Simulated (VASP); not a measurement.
# TaTl (Fm-3m) in VASP: single point with r2SCAN

Aim: the single point of TaTl with r2SCAN.

All numbers are computed with VASP 6.6.1; they aren't measurements. Logs are shortened: lines on timing, memory, paths and dates and some standing lists are left out, and cuts for length are marked.

### 1 The cell of the first run

The structure is cubic, space group Fm-3m (No. 225). The conventional cell has a = 5.573 Å, b = 5.573 Å, c = 5.573 Å, α = 90.00°, β = 90.00°, γ = 90.00°. Within 3.7 Å of Ta (site symmetry m-3m) lie 6 Tl at 2.79 Å. Tl (site symmetry m-3m) has 6 Ta at 2.79 Å within 3.7 Å.

### 2 Single point, r2SCAN

Contents of POSCAR:

```
TaTl
1.0
    0.0000000000      2.7864940000      2.7864940000
    2.7864940000      0.0000000000      2.7864940000
    2.7864940000      2.7864940000      0.0000000000
Ta Tl
1 1
Direct
    0.0000000000      0.0000000000      0.0000000000
    0.5000000000      0.5000000000      0.5000000000
```

Contents of INCAR.step1:

```
PREC = Accurate
ENCUT = 550
ISMEAR = 1
SIGMA = 0.0343
LREAL = False
LASPH = True
NELM = 120
NBANDS = 19
GGA = PE
ALGO = Normal
EDIFF = 1E-5
LWAVE = True
LCHARG = False
GGA_COMPAT = False
```

Contents of INCAR.step2:

```
PREC = Accurate
ENCUT = 550
EDIFF = 1E-6
ISMEAR = 1
SIGMA = 0.0343
LREAL = False
LASPH = True
NELM = 120
ALGO = Normal
ISIF = 2
LWAVE = False
LCHARG = True
METAGGA = R2SCAN
LMIXTAU = True
LELF = True
LVHAR = True
NBANDS = 19
ISTART = 1
GGA_COMPAT = False
```

Contents of KPOINTS:

```
Automatic mesh
0
Gamma
  8 8 8
```

Potentials or basis: VASP PAW PBE potentials, release 64 (Ta_pv, Tl_d).

Command:

```console
> cat potpaw_PBE.64/Ta_pv/POTCAR potpaw_PBE.64/Tl_d/POTCAR > POTCAR
> cp INCAR.step1 INCAR
> mpirun -np 1 vasp_std > vasp.out
> cp INCAR.step2 INCAR
> mpirun -np 1 vasp_std > vasp.out
```

OUTCAR:

```text
PREC = Accurate
   ENCUT = 550
   EDIFF = 1E-6
   ISMEAR = 1
   LREAL = False
   LASPH = True
   NELM = 120
   ISIF = 2
   METAGGA = R2SCAN
   ISTART = 1

 ion  position               nearest neighbor table
   1  0.000  0.000  0.000-   2 2.79   2 2.79   2 2.79   2 2.79   2 2.79   2 2.79
   2  0.500  0.500  0.500-   1 2.79   1 2.79   1 2.79   1 2.79   1 2.79   1 2.79

  LATTYP: Found a face centered cubic cell.
 ALAT       =     5.5729880000

  Lattice vectors:

 A1 = (   0.0000000000,   2.7864940000,   2.7864940000)
 A2 = (   2.7864940000,   0.0000000000,   2.7864940000)
 A3 = (   2.7864940000,   2.7864940000,   0.0000000000)

Analysis of symmetry for initial positions (statically):
=====================================================================
 Subroutine PRICEL returns:
 Original cell was already a primitive cell.

 Routine SETGRP: Setting up the symmetry group for a
 face centered cubic supercell.

 Subroutine GETGRP returns: Found 48 space group operations
 (whereof 48 operations were pure point group operations)
 out of a pool of 48 trial point group operations.

The static configuration has the point symmetry O_h .

Analysis of symmetry for dynamics (positions and initial velocities):
=====================================================================
 Subroutine PRICEL returns:
 Original cell was already a primitive cell.

 Routine SETGRP: Setting up the symmetry group for a
 face centered cubic supercell.

 Subroutine GETGRP returns: Found 48 space group operations
 (whereof 48 operations were pure point group operations)
 out of a pool of 48 trial point group operations.

The dynamic configuration has the point symmetry O_h .

 Subroutine INISYM returns: Found 48 space group operations
 (whereof 48 operations are pure point group operations),
 and found     1 'primitive' translations

----------------------------------------------------------------------------------------

                                     Primitive cell

  volume of cell :      43.2717

  direct lattice vectors                    reciprocal lattice vectors
     0.000000000  2.786494000  2.786494000    -0.179436956  0.179436956  0.179436956
     2.786494000  0.000000000  2.786494000     0.179436956 -0.179436956  0.179436956
     2.786494000  2.786494000  0.000000000     0.179436956  0.179436956 -0.179436956

  length of vectors
     3.940697606  3.940697606  3.940697606     0.310793924  0.310793924  0.310793924

  position of ions in fractional coordinates (direct lattice)
     0.000000000  0.000000000  0.000000000
     0.500000000  0.500000000  0.500000000

  ion indices of the primitive-cell ions
   primitive index   ion index
                 1           1
                 2           2

----------------------------------------------------------------------------------------

 KPOINTS: Automatic mesh

Automatic generation of k-mesh.
 Grid dimensions read from file:
 generate k-points for:    8    8    8

 Generating k-lattice:

  Cartesian coordinates                     Fractional coordinates (reciprocal lattice)
    -0.022429619  0.022429619  0.022429619     0.125000000  0.000000000  0.000000000
     0.022429619 -0.022429619  0.022429619     0.000000000  0.125000000  0.000000000
     0.022429619  0.022429619 -0.022429619     0.000000000  0.000000000  0.125000000

  Length of vectors
     0.038849240  0.038849240  0.038849240

  Shift w.r.t. Gamma in fractional coordinates (k-lattice)
     0.000000000  0.000000000  0.000000000

 Subroutine IBZKPT returns following result:
 ===========================================

 Found     29 irreducible k-points:

 Following reciprocal coordinates:
            Coordinates               Weight
  0.000000  0.000000  0.000000      1.000000
  0.125000  0.000000  0.000000      8.000000
  0.250000  0.000000  0.000000      8.000000
  0.375000  0.000000  0.000000      8.000000
  0.500000  0.000000  0.000000      4.000000
  0.125000  0.125000  0.000000      6.000000
[... 16 lines left out ...]
  0.500000  0.250000  0.125000     48.000000
 -0.375000  0.250000  0.125000     24.000000
 [... further k-points ...]
   k-points           NKPTS =     29   k-points in BZ     NKDIM =     29   number of bands    NBANDS=     19
   number of dos      NEDOS =    301   number of ions     NIONS =      2
   total plane-waves  NPLWV =  27000
   dimension x,y,z NGX =    30 NGY =   30 NGZ =   30
   dimension x,y,z NGXF=    60 NGYF=   60 NGZF=   60
   ions per type =               1   1
   NGX,Y,Z   is equivalent  to a cutoff of  12.66, 12.66, 12.66 a.u.
   NGXF,Y,Z  is equivalent  to a cutoff of  25.31, 25.31, 25.31 a.u.
 SYSTEM =  unknown system
   PREC   = accura    normal or accurate (medium, high low for compatibility)
   ISTART =      1    job   : 0-new  1-cont  2-samecut
   ICHARG =      0    charge: 1-file 2-atom 10-const
   ISPIN  =      1    spin polarized calculation?
   LNONCOLLINEAR =      F non collinear calculations
   LSORBIT =      F    spin-orbit coupling
   LASPH  =      T    aspherical Exc in radial PAW
   ENCUT  =  550.0 eV  40.42 Ry    6.36 a.u.   7.54  7.54  7.54*2*pi/ulx,y,z
   NELM   =    120;   NELMIN=  2; NELMDL=  0     # of ELM steps
   EDIFF  = 0.1E-05   stopping-criterion for ELM
   LREAL  =      F    real-space projection
   EDIFFG = 0.1E-04   stopping-criterion for IOM
   NSW    =      0    number of steps for IOM
   IBRION =     -1    ionic relax: 0-MD 1-quasi-New 2-CG
   NFREE  =      0    steps in history (QN), initial steepest desc. (CG)
   ISIF   =      2    stress and relaxation
   ISYM   =      2    0-nonsym 1-usesym 2-fastsym
   POTIM  = 0.5000    time-step for ionic-motion
   TEBEG  =    0.0;   TEEND  =   0.0 temperature during run
   PSTRESS=    0.0 pullay stress
   NELECT =      24.0000    total number of electrons
   NUPDOWN=      -1.0000    fix difference up-down
   EMIN   =  10.00;   EMAX   =-10.00  energy-range for DOS
   EFERMI =   0.00;   METHOD = LEGACY
   ISMEAR =     1;   SIGMA  =   0.03  broadening in eV -4-tet -1-fermi 0-gaus
   EFERMI_NEDOS =   21; number of points for ismear=-14 and -15
   IALGO  =     38    algorithm
   IMIX   =      4    mixing-type and parameters
     AMIX     =   0.40;   BMIX     =  1.00
     AMIX_MAG =   1.60;   BMIX_MAG =  1.00
  volume/ion in A,a.u.               =      21.64       146.01
  Fermi-wavevector in a.u.,A,eV,Ry     =   1.345067  2.541807 24.615718  1.809204
  Thomas-Fermi vector in A             =   2.473010
   LORBIT       =      0    0 simple, 1 ext, 2 COOP (PROOUT), +10 PAW based schemes
   METAGGA = R2SCAN    functional components
   LHFCALC =     F    Hartree Fock is set to
   AEXX    =    0.0000 exact exchange contribution
   IVDW    =     0    specifies the selected vdW correction
   LEPSILON=     F    determine dielectric tensor
   LRPA    =     F    only Hartree local field effects (RPA)
 non-spin polarized calculation
 Methfessel and Paxton  Order N= 1 SIGMA  =   0.03
  energy-cutoff  :      550.00
  volume of cell :       43.27
 maximum number of plane-waves:      1287
   NGX = 15   NGY = 15   NGZ = 15

 number of electron      24.0000001 magnetization

 Free energy of the ion-electron system (eV)
  ---------------------------------------------------
  ext. energy  EPLUGINS =         0.00000000
  ---------------------------------------------------
  free energy    TOTEN  =       -99.42658475 eV

  energy without entropy =      -99.42659652  energy(sigma->0) =      -99.42658867

 E-fermi :   7.3592     XC(G=0): -12.5650

 val. band max:        7.2424819909   @ k =   0.1250   0.0000   0.0000
 cond. band min:       7.3880761784   @ k =   0.0000   0.0000   0.0000
 fundamental gap:      0.1455941876
 Fermi energy:         7.3592115798

 k-point     1 :       0.0000    0.0000    0.0000
  band No.  band energies     occupation
      1     -29.3814      2.00000
      2     -29.3814      2.00000
      3     -29.3814      2.00000
      4      -5.3961      2.00000
      5      -5.3961      2.00000
      6      -5.0863      2.00000
[... 11 lines left out ...]
     18      14.8270      0.00000
     19      16.8073      0.00000

 k-point     2 :       0.1250    0.0000    0.0000
  band No.  band energies     occupation
      1     -29.3911      2.00000
      2     -29.3838      2.00000
      3     -29.3838      2.00000
      4      -5.3474      2.00000
      5      -5.3474      2.00000
      6      -5.0753      2.00000
[... 11 lines left out ...]
     18      15.2982      0.00000
     19      17.5587      0.00000

 k-point     3 :       0.2500    0.0000    0.0000
  band No.  band energies     occupation
      1     -29.4147      2.00000
      2     -29.3899      2.00000
      3     -29.3899      2.00000
      4      -5.2310      2.00000
      5      -5.2310      2.00000
      6      -5.0515      2.00000
[... 11 lines left out ...]
     18      15.4048      0.00000
     19      17.5613      0.00000

 k-point     4 :       0.3750    0.0000    0.0000
  band No.  band energies     occupation
      1     -29.4381      2.00000
      2     -29.3959      2.00000
      3     -29.3959      2.00000
      4      -5.1199      2.00000
      5      -5.1199      2.00000
      6      -5.0276      2.00000
[... 11 lines left out ...]
     18      16.3367      0.00000
     19      17.8217      0.00000

 k-point     5 :       0.5000    0.0000    0.0000
  band No.  band energies     occupation
      1     -29.4477      2.00000
      2     -29.3984      2.00000
      3     -29.3984      2.00000
      4      -5.0764      2.00000
      5      -5.0764      2.00000
      6      -5.0171      2.00000
[... 11 lines left out ...]
     18      16.3621      0.00000
     19      17.9624      0.00000

 k-point     6 :       0.1250    0.1250    0.0000
  band No.  band energies     occupation
      1     -29.3936      2.00000
      2     -29.3847      2.00000
      3     -29.3847      2.00000
      4      -5.3730      2.00000
      5      -5.3119      2.00000
      6      -5.1152      2.00000
[... 11 lines left out ...]
     18      15.4945      0.00000
     19      17.5581      0.00000

 k-point     7 :       0.2500    0.1250    0.0000
  band No.  band energies     occupation
      1     -29.4102      2.00000
      2     -29.3901      2.00000
      3     -29.3895      2.00000
      4      -5.3091      2.00000
      5      -5.2305      2.00000
      6      -5.1128      2.00000
[... 11 lines left out ...]
     18      16.2777      0.00000
     19      16.5531      0.00000

 k-point     8 :       0.3750    0.1250    0.0000
  band No.  band energies     occupation
      1     -29.4305      2.00000
      2     -29.3973      2.00000
      3     -29.3955      2.00000
      4      -5.1936      2.00000
      5      -5.1499      2.00000
      6      -5.0561      2.00000
[... 256 lines left out ...]
 k-point    20 :      -0.3750    0.3750    0.0000
  band No.  band energies     occupation
      1     -29.4262      2.00000
      2     -29.4197      2.00000
      3     -29.4033      2.00000
      4      -5.3241      2.00000
      5      -5.1218      2.00000
      6      -5.1150      2.00000
[... 11 lines left out ...]
     18      15.2688      0.00000
     19      17.5657      0.00000

 k-point    21 :       0.5000    0.5000    0.0000
  band No.  band energies     occupation
      1     -29.4350      2.00000
      2     -29.4037      2.00000
      3     -29.4037      2.00000
      4      -5.4068      2.00000
      5      -5.2839      2.00000
      6      -5.2374      2.00000
[... 11 lines left out ...]
     18      13.8332      0.00000
     19      17.5671      0.00000

 k-point    22 :       0.3750    0.2500    0.1250
  band No.  band energies     occupation
      1     -29.4226      2.00000
      2     -29.3967      2.00000
      3     -29.3946      2.00000
      4      -5.2830      2.00000
      5      -5.1583      2.00000
      6      -5.1115      2.00000
[... 11 lines left out ...]
     18      16.4919      0.00000
     19      17.2429      0.00000

 k-point    23 :       0.5000    0.2500    0.1250
  band No.  band energies     occupation
      1     -29.4331      2.00000
      2     -29.4051      2.00000
      3     -29.3998      2.00000
      4      -5.2411      2.00000
      5      -5.0935      2.00000
      6      -5.0418      2.00000
[... 11 lines left out ...]
     18      16.4326      0.00000
     19      17.5625      0.00000

 k-point    24 :      -0.3750    0.2500    0.1250
  band No.  band energies     occupation
      1     -29.4370      2.00000
      2     -29.4090      2.00000
      3     -29.4020      2.00000
      4      -5.2152      2.00000
      5      -5.0725      2.00000
      6      -4.9798      2.00000
[... 11 lines left out ...]
     18      15.9750      0.00000
     19      17.5626      0.00000

 [... further k-points ...]
[... 5 lines left out ...]
  --------------------------------------------------------------------------------------
  -------------------------------------------------------------------------------------
  Total        1.4980385      1.4980385      1.4980385     -0.0000000     -0.0000000      0.0000000
  in kB       55.4663052     55.4663052     55.4663052     -0.0000000     -0.0000000      0.0000000
  external PRESSURE =      55.4663052 kB  Pullay stress =       0.0000000 kB

 VOLUME and BASIS-vectors are now :
 -----------------------------------------------------------------------------
  energy-cutoff  :      550.00
  volume of cell :       43.27
      direct lattice vectors                 reciprocal lattice vectors
     0.000000000  2.786494000  2.786494000    -0.179436956  0.179436956  0.179436956
     2.786494000  0.000000000  2.786494000     0.179436956 -0.179436956  0.179436956
     2.786494000  2.786494000  0.000000000     0.179436956  0.179436956 -0.179436956

 POSITION                                       TOTAL-FORCE (eV/Angst)
 -----------------------------------------------------------------------------------
      0.00000      0.00000      0.00000         0.000000      0.000000     -0.000000
      2.78649      2.78649      2.78649        -0.000000     -0.000000      0.000000
 -----------------------------------------------------------------------------------
    total drift:                                0.000000      0.000000      0.000000

  FREE ENERGIE OF THE ION-ELECTRON SYSTEM (eV)
  ---------------------------------------------------
  free  energy   TOTEN  =       -99.4265847486 eV

  energy  without entropy=      -99.4265965245  energy(sigma->0) =      -99.42658867
```

Wall time 2.4 min (1 thread of Intel Xeon 8481C, shared host); peak memory 0.18 GiB.

Results:

* Free energy: -99.4266 eV
* Pressure: 5.5 GPa
* Band gap on the k mesh: zero (bands 12 and 13 overlap by 1.32 eV)

Caveat: the cell stands under pressure; the PAW data sets were made with another functional, which shifts forces and pressure a little; spin-orbit coupling is left out, which moves the levels of the heavy elements.

The gap in the log of VASP goes by the Fermi energy; the results here count the filled bands.